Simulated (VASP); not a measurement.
# LaSi3Ir (I4mm) in VASP: notebook

LaSi3Ir is run at these levels: LDA; tasks: single point.

All numbers are computed with VASP 6.6.1; they aren't measurements. Logs are shortened: lines on timing, memory, paths and dates and some standing lists are left out, and cuts for length are marked.

## (1) The cell of the first run

Symmetry: I4mm, No. 107, tetragonal system. Conventional cell: a = 4.278 Å, b = 4.278 Å, c = 9.830 Å, α = 90.00°, β = 90.00°, γ = 90.00°. Within 4.1 Å of La (site symmetry 4mm) lie 13 Si at 3.15 to 4.04 Å and 5 Ir at 3.39 Å. Within 3.2 Å of Si (site symmetry 2mm) lie 2 Ir at 2.38 Å and 6 Si at 2.60 to 3.03 Å and 2 La at 3.17 Å. Within 3.2 Å of Si (site symmetry 4mm) lie 1 Ir at 2.40 Å and 4 Si at 2.60 Å and 4 La at 3.15 Å. Within 3.1 Å of Ir (site symmetry 4mm) lie 5 Si at 2.38 to 2.40 Å.

## (2) Single point, LDA

Input file INCAR:

```
PREC = Accurate
ENCUT = 500
EDIFF = 1E-6
ISMEAR = 0
SIGMA = 0.1
LREAL = F
LASPH = T
NELM = 200
ALGO = Normal
ISIF = 2
LWAVE = F
LCHARG = F
GGA = CA
NBANDS = 24
GGA_COMPAT = F
LMAXMIX = 6
```

Input file KPOINTS:

```
regular mesh
0
Gamma
  6 6 6
```

Input file POSCAR:

```
LaSi3Ir
1.0
   -2.1390000000      2.1390000000      4.9150000000
    2.1390000000     -2.1390000000      4.9150000000
    2.1390000000      2.1390000000     -4.9150000000
La Si Ir
1 3 1
Direct
    0.0000000000      0.0000000000      0.0000000000
    0.7615000000      0.2615000000      0.5000000000
    0.2615000000      0.7615000000      0.5000000000
    0.4112000000      0.4112000000      0.0000000000
    0.6553000000      0.6553000000      0.0000000000
```

Potentials or basis: VASP PAW LDA potentials, release 64 (La, Si, Ir).

Started as:

```bash
$ cat potpaw_LDA.64/La/POTCAR potpaw_LDA.64/Si/POTCAR potpaw_LDA.64/Ir/POTCAR > POTCAR
$ mpirun -np 1 vasp_std > vasp.out
```

OUTCAR:

```text
PREC = Accurate
   ENCUT = 500
   EDIFF = 1E-6
   ISMEAR = 0
   LREAL = F
   LASPH = T
   NELM = 200
   ISIF = 2
   GGA = CA

 ion  position               nearest neighbor table
   1  0.000  0.000  0.000-   4 3.15   4 3.15   4 3.15   4 3.15   2 3.17   3 3.17   3 3.17   2 3.17
                             2 3.34   2 3.34   3 3.34   3 3.34   5 3.39   5 3.39   5 3.39   5 3.39
   2  0.761  0.261  0.500-   5 2.38   5 2.38   4 2.60   4 2.60   3 3.03   3 3.03   3 3.03   3 3.03
                             1 3.17   1 3.17   1 3.34   1 3.34
   3  0.261  0.761  0.500-   5 2.38   5 2.38   4 2.60   4 2.60   2 3.03   2 3.03   2 3.03   2 3.03
                             1 3.17   1 3.17   1 3.34   1 3.34
   4  0.411  0.411  0.000-   5 2.40   3 2.60   2 2.60   3 2.60   2 2.60   1 3.15   1 3.15   1 3.15
                             1 3.15
   5  0.655  0.655  0.000-   3 2.38   2 2.38   2 2.38   3 2.38   4 2.40   1 3.39   1 3.39   1 3.39
                             1 3.39   1 3.39

  LATTYP: Found a body centered tetragonal cell.
 ALAT       =     4.2780000000
 C/A-ratio  =     2.2978027115

  Lattice vectors:

 A1 = (  -2.1390000000,   2.1390000000,   4.9150000000)
 A2 = (   2.1390000000,  -2.1390000000,   4.9150000000)
 A3 = (   2.1390000000,   2.1390000000,  -4.9150000000)

Analysis of symmetry for initial positions (statically):
=====================================================================
 Subroutine PRICEL returns:
 Original cell was already a primitive cell.

 Routine SETGRP: Setting up the symmetry group for a
 body centered tetragonal supercell.

 Subroutine GETGRP returns: Found  8 space group operations
 (whereof  8 operations were pure point group operations)
 out of a pool of 16 trial point group operations.

The static configuration has the point symmetry C_4v.

Analysis of symmetry for dynamics (positions and initial velocities):
=====================================================================
 Subroutine PRICEL returns:
 Original cell was already a primitive cell.

 Routine SETGRP: Setting up the symmetry group for a
 body centered tetragonal supercell.

 Subroutine GETGRP returns: Found  8 space group operations
 (whereof  8 operations were pure point group operations)
 out of a pool of 16 trial point group operations.

The dynamic configuration has the point symmetry C_4v.

 Subroutine INISYM returns: Found  8 space group operations
 (whereof  8 operations are pure point group operations),
 and found     1 'primitive' translations

----------------------------------------------------------------------------------------

                                     Primitive cell

  volume of cell :      89.9508

  direct lattice vectors                    reciprocal lattice vectors
    -2.139000000  2.139000000  4.915000000     0.000000000  0.233754091  0.101729400
     2.139000000 -2.139000000  4.915000000     0.233754091  0.000000000  0.101729400
     2.139000000  2.139000000 -4.915000000     0.233754091  0.233754091  0.000000000

  length of vectors
     5.771296821  5.771296821  5.771296821     0.254931061  0.254931061  0.330578205

  position of ions in fractional coordinates (direct lattice)
     0.000000000  0.000000000  0.000000000
     0.761500000  0.261500000  0.500000000
     0.261500000  0.761500000  0.500000000
     0.411200000  0.411200000  0.000000000
     0.655300000  0.655300000  0.000000000

  ion indices of the primitive-cell ions
   primitive index   ion index
                 1           1
                 2           2
                 3           3
                 4           4
                 5           5

----------------------------------------------------------------------------------------

 KPOINTS: regular mesh

Automatic generation of k-mesh.
 Grid dimensions read from file:
 generate k-points for:    6    6    6

 Generating k-lattice:

  Cartesian coordinates                     Fractional coordinates (reciprocal lattice)
     0.000000000  0.038959015  0.016954900     0.166666667  0.000000000  0.000000000
     0.038959015  0.000000000  0.016954900     0.000000000  0.166666667  0.000000000
     0.038959015  0.038959015  0.000000000     0.000000000  0.000000000  0.166666667

  Length of vectors
     0.042488510  0.042488510  0.055096368

  Shift w.r.t. Gamma in fractional coordinates (k-lattice)
     0.000000000  0.000000000  0.000000000

 Subroutine IBZKPT returns following result:
 ===========================================

 Found     30 irreducible k-points:

 Following reciprocal coordinates:
            Coordinates               Weight
  0.000000  0.000000  0.000000      1.000000
  0.166667  0.000000 -0.000000      8.000000
  0.333333  0.000000  0.000000      8.000000
  0.500000 -0.000000  0.000000      4.000000
  0.166667  0.166667 -0.000000      8.000000
  0.333333  0.166667  0.000000     16.000000
[... 16 lines left out ...]
 -0.333333 -0.333333  0.166667      8.000000
 -0.166667 -0.333333  0.166667      8.000000
 [... further k-points ...]
   k-points           NKPTS =     30   k-points in BZ     NKDIM =     30   number of bands    NBANDS=     24
   number of dos      NEDOS =    301   number of ions     NIONS =      5
   total plane-waves  NPLWV =  74088
   dimension x,y,z NGX =    42 NGY =   42 NGZ =   42
   dimension x,y,z NGXF=    84 NGYF=   84 NGZF=   84
   ions per type =               1   3   1
   NGX,Y,Z   is equivalent  to a cutoff of  12.10, 12.10, 12.10 a.u.
   NGXF,Y,Z  is equivalent  to a cutoff of  24.20, 24.20, 24.20 a.u.
 SYSTEM =  unknown system
   PREC   = accura    normal or accurate (medium, high low for compatibility)
   ISTART =      0    job   : 0-new  1-cont  2-samecut
   ICHARG =      2    charge: 1-file 2-atom 10-const
   ISPIN  =      1    spin polarized calculation?
   LNONCOLLINEAR =      F non collinear calculations
   LSORBIT =      F    spin-orbit coupling
   LASPH  =      T    aspherical Exc in radial PAW
   ENCUT  =  500.0 eV  36.75 Ry    6.06 a.u.  10.52 10.52 10.52*2*pi/ulx,y,z
   NELM   =    200;   NELMIN=  2; NELMDL= -5     # of ELM steps
   EDIFF  = 0.1E-05   stopping-criterion for ELM
   LREAL  =      F    real-space projection
   EDIFFG = 0.1E-04   stopping-criterion for IOM
   NSW    =      0    number of steps for IOM
   IBRION =     -1    ionic relax: 0-MD 1-quasi-New 2-CG
   NFREE  =      0    steps in history (QN), initial steepest desc. (CG)
   ISIF   =      2    stress and relaxation
   ISYM   =      2    0-nonsym 1-usesym 2-fastsym
   POTIM  = 0.5000    time-step for ionic-motion
   TEBEG  =    0.0;   TEEND  =   0.0 temperature during run
   PSTRESS=    0.0 pullay stress
   NELECT =      32.0000    total number of electrons
   NUPDOWN=      -1.0000    fix difference up-down
   EMIN   =  10.00;   EMAX   =-10.00  energy-range for DOS
   EFERMI =   0.00;   METHOD = LEGACY
   ISMEAR =     0;   SIGMA  =   0.10  broadening in eV -4-tet -1-fermi 0-gaus
   EFERMI_NEDOS =   21; number of points for ismear=-14 and -15
   IALGO  =     38    algorithm
   IMIX   =      4    mixing-type and parameters
     AMIX     =   0.40;   BMIX     =  1.00
     AMIX_MAG =   1.60;   BMIX_MAG =  1.00
  volume/ion in A,a.u.               =      17.99       121.40
  Fermi-wavevector in a.u.,A,eV,Ry     =   1.159996  2.192074 18.307871  1.345591
  Thomas-Fermi vector in A             =   2.296583
   LORBIT       =      0    0 simple, 1 ext, 2 COOP (PROOUT), +10 PAW based schemes
   GGA     = CA    functional components
   LHFCALC =     F    Hartree Fock is set to
   AEXX    =    0.0000 exact exchange contribution
   IVDW    =     0    specifies the selected vdW correction
   LEPSILON=     F    determine dielectric tensor
   LRPA    =     F    only Hartree local field effects (RPA)
 non-spin polarized calculation
 Gauss-broadening in eV      SIGMA  =   0.10
  energy-cutoff  :      500.00
  volume of cell :       89.95
 maximum number of plane-waves:      2300
   NGX = 21   NGY = 21   NGZ = 21

 number of electron      32.0000001 magnetization

 Free energy of the ion-electron system (eV)
  ---------------------------------------------------
  ext. energy  EPLUGINS =         0.00000000
  ---------------------------------------------------
  free energy    TOTEN  =       -38.32896228 eV

  energy without entropy =      -38.31782019  energy(sigma->0) =      -38.32339123

 E-fermi :   9.4956     XC(G=0): -11.3487

 val. band max:        9.4689514261   @ k =  -0.3333   0.5000   0.3333
 cond. band min:       9.5040948783   @ k =  -0.1667   0.3333   0.1667
 fundamental gap:      0.0351434522
 Fermi energy:         9.4955580044

 k-point     1 :       0.0000    0.0000    0.0000
  band No.  band energies     occupation
      1     -22.7583      2.00000
      2      -6.7983      2.00000
      3      -6.5294      2.00000
      4      -6.5294      2.00000
      5      -2.3793      2.00000
      6       2.6457      2.00000
[... 16 lines left out ...]
     23      11.8781      0.00000
     24      12.0270      0.00000

 k-point     2 :       0.1667    0.0000   -0.0000
  band No.  band energies     occupation
      1     -22.7536      2.00000
      2      -6.8026      2.00000
      3      -6.6435      2.00000
      4      -6.5208      2.00000
      5      -2.0441      2.00000
      6       2.0350      2.00000
[... 16 lines left out ...]
     23      11.9090      0.00000
     24      12.0630      0.00000

 k-point     3 :       0.3333    0.0000    0.0000
  band No.  band energies     occupation
      1     -22.7442      2.00000
      2      -6.8858      2.00000
      3      -6.7679      2.00000
      4      -6.5036      2.00000
      5      -1.2401      2.00000
      6       0.9302      2.00000
[... 16 lines left out ...]
     23      11.9136      0.00000
     24      11.9899      0.00000

 k-point     4 :       0.5000   -0.0000    0.0000
  band No.  band energies     occupation
      1     -22.7395      2.00000
      2      -6.9735      2.00000
      3      -6.7724      2.00000
      4      -6.4950      2.00000
      5      -0.5481      2.00000
      6       0.1945      2.00000
[... 16 lines left out ...]
     23      11.8886      0.00000
     24      11.9781      0.00000

 k-point     5 :       0.1667    0.1667   -0.0000
  band No.  band energies     occupation
      1     -22.7489      2.00000
      2      -6.8245      2.00000
      3      -6.6430      2.00000
      4      -6.6087      2.00000
      5      -1.6678      2.00000
      6       2.0084      2.00000
[... 16 lines left out ...]
     23      11.9178      0.00000
     24      12.0278      0.00000

 k-point     6 :       0.3333    0.1667    0.0000
  band No.  band energies     occupation
      1     -22.7398      2.00000
      2      -6.8684      2.00000
      3      -6.7674      2.00000
      4      -6.5968      2.00000
      5      -0.9435      2.00000
      6       1.0879      2.00000
[... 16 lines left out ...]
     23      11.8609      0.00000
     24      12.0301      0.00000
[... 379 lines left out ...]
 k-point    21 :      -0.3333    0.5000    0.1667
  band No.  band energies     occupation
      1     -22.7393      2.00000
      2      -6.8615      2.00000
      3      -6.8077      2.00000
      4      -6.5987      2.00000
      5      -0.7473      2.00000
      6       1.0945      2.00000
[... 16 lines left out ...]
     23      11.8497      0.00000
     24      11.9563      0.00000

 k-point    22 :      -0.1667    0.5000    0.1667
  band No.  band energies     occupation
      1     -22.7436      2.00000
      2      -6.8967      2.00000
      3      -6.8039      2.00000
      4      -6.5053      2.00000
      5      -0.9914      2.00000
      6       0.9506      2.00000
[... 16 lines left out ...]
     23      11.8514      0.00000
     24      12.0102      0.00000

 k-point    23 :      -0.3333   -0.3333    0.1667
  band No.  band energies     occupation
      1     -22.7479      2.00000
      2      -6.8968      2.00000
      3      -6.6399      2.00000
      4      -6.6152      2.00000
      5      -1.2898      2.00000
      6       1.7504      2.00000
[... 16 lines left out ...]
     23      11.8773      0.00000
     24      11.8908      0.00000

 k-point    24 :      -0.1667   -0.3333    0.1667
  band No.  band energies     occupation
      1     -22.7527      2.00000
      2      -6.8846      2.00000
      3      -6.6406      2.00000
      4      -6.5232      2.00000
      5      -1.6868      2.00000
      6       1.8066      2.00000
[... 16 lines left out ...]
     23      11.8896      0.00000
     24      12.0076      0.00000

 [... further k-points ...]

------------------------ aborting loop because EDIFF is reached ----------------------------------------

  FORCE on cell =-STRESS in cart. coord.  units (eV):
  Direction    XX          YY          ZZ          XY          YZ          ZX
  --------------------------------------------------------------------------------------
  -------------------------------------------------------------------------------------
  Total       -2.0018394     -2.0018394     -2.3311788      0.0000000      0.0000000      0.0000000
  in kB      -35.6561727    -35.6561727    -41.5222692      0.0000000      0.0000000      0.0000000
  external PRESSURE =     -37.6115382 kB  Pullay stress =       0.0000000 kB

 VOLUME and BASIS-vectors are now :
 -----------------------------------------------------------------------------
  energy-cutoff  :      500.00
  volume of cell :       89.95
      direct lattice vectors                 reciprocal lattice vectors
    -2.139000000  2.139000000  4.915000000     0.000000000  0.233754091  0.101729400
     2.139000000 -2.139000000  4.915000000     0.233754091  0.000000000  0.101729400
     2.139000000  2.139000000 -4.915000000     0.233754091  0.233754091  0.000000000

 POSITION                                       TOTAL-FORCE (eV/Angst)
 -----------------------------------------------------------------------------------
      0.00000      0.00000      0.00000         0.000000      0.000000     -0.136163
      0.00000      2.13900      2.57054        -0.000000     -0.000000      0.047113
      2.13900      0.00000      2.57054        -0.000000     -0.000000      0.047113
      0.00000      0.00000      4.04210        -0.000000     -0.000000      0.315040
      0.00000      0.00000      6.44160        -0.000000     -0.000000     -0.273104
 -----------------------------------------------------------------------------------
    total drift:                               -0.000000     -0.000000     -0.000191

  FREE ENERGIE OF THE ION-ELECTRON SYSTEM (eV)
  ---------------------------------------------------
  free  energy   TOTEN  =       -38.3289622777 eV

  energy  without entropy=      -38.3178201869  energy(sigma->0) =      -38.32339123
```

Wall time 97 s (1 thread of Intel Xeon (Emerald Rapids), shared host); peak memory 0.27 GiB.

Results:

| Quantity | Value |
| --- | --- |
| Free energy | -38.3290 eV |
| Pressure | -3.8 GPa |
| Largest force | 0.315 eV/Å |
| Band gap on the k mesh | zero (bands 16 and 17 overlap by 1.57 eV) |

Forces on the atoms (eV/Å):
```
La   0.000  0.000 -0.136
Si   0.000  0.000  0.047
Si   0.000  0.000  0.047
Si   0.000  0.000  0.315
Ir   0.000  0.000 -0.273
```

Stress tensor (GPa, compression positive):
```
-3.57  0.00  0.00
 0.00 -3.57  0.00
 0.00  0.00 -4.15
```

Caveat: the cell stands under tension; spin-orbit coupling is left out, which moves the levels of the heavy elements.

## (3) Single point, LDA

This run uses another cell than the first one, of 17.47 Å³/atom.

Input file INCAR:

```
SYSTEM = LaSi3Ir
ALGO = Normal
EDIFF = 1E-6
ENCUT = 500
GGA = CA
GGA_COMPAT = .FALSE.
ISIF = 2
ISMEAR = 0
LASPH = .TRUE.
LCHARG = .TRUE.
LELF = .TRUE.
LMAXMIX = 6
LREAL = .FALSE.
LVHAR = .TRUE.
LWAVE = .FALSE.
NBANDS = 24
NELM = 200
PREC = Accurate
SIGMA = 0.1
```

Input file KPOINTS:

```
k-points
0
G
  12 12 12
  0 0 0
```

Input file POSCAR:

```
LaSi3Ir
1.0
   -2.1158903403      2.1158903403      4.8783726640
    2.1158903403     -2.1158903403      4.8783726640
    2.1158903403      2.1158903403     -4.8783726640
La Si Ir
1 3 1
Direct
   -0.0013598415     -0.0013598415      0.0000000000
    0.7622678274      0.2622678274      0.5000000000
    0.2622678274      0.7622678274      0.5000000000
    0.4126052116      0.4126052116      0.0000000000
    0.6537189751      0.6537189751      0.0000000000
```

Potentials or basis: VASP PAW LDA potentials, release 64 (La, Si, Ir).

Started as:

```bash
$ cat potpaw_LDA.64/La/POTCAR potpaw_LDA.64/Si/POTCAR potpaw_LDA.64/Ir/POTCAR > POTCAR
$ mpirun -np 1 vasp_std > vasp.out
```

Run time: 7.8 min. Hardware: 1 thread of Intel Xeon (Emerald Rapids), shared host; peak memory 0.52 GiB.

The run converged. Its results:

| Item | Value |
| --- | --- |
| Free energy | -38.3740 eV |
| Pressure | 0.4 GPa |
| Largest force | 0.051 eV/Å |
| Band gap on the k mesh | zero (bands 16 and 17 overlap by 1.73 eV) |

Forces in eV/Å, atoms in the order of the input:
```
La   0.000  0.000  0.000
Si   0.000  0.000  0.048
Si   0.000  0.000  0.048
Si   0.000  0.000 -0.051
Ir   0.000  0.000 -0.046
```

Levels at points of the mesh, in eV from the Fermi level:
```
           k point  band 13  band 14  band 15  band 16  band 17  band 18  band 19  band 20
(0.00, 0.00, 0.00)    -2.85    -1.72    -1.72     0.10     0.10     1.26     1.94     2.13
(0.50, 0.00, 0.00)    -2.85    -2.23    -1.45    -0.58     0.00     1.59     2.06     2.27
(0.50, 0.50, 0.00)    -2.90    -2.80    -2.16    -1.92     1.87     1.98     2.25     2.40
(0.50, 0.50, 0.50)    -2.55    -2.31    -0.36     0.66     0.66     1.44     1.44     1.94
```

Caveat: spin-orbit coupling is left out, which moves the levels of the heavy elements.

The gap in the log of VASP goes by the Fermi energy; the results here count the filled bands.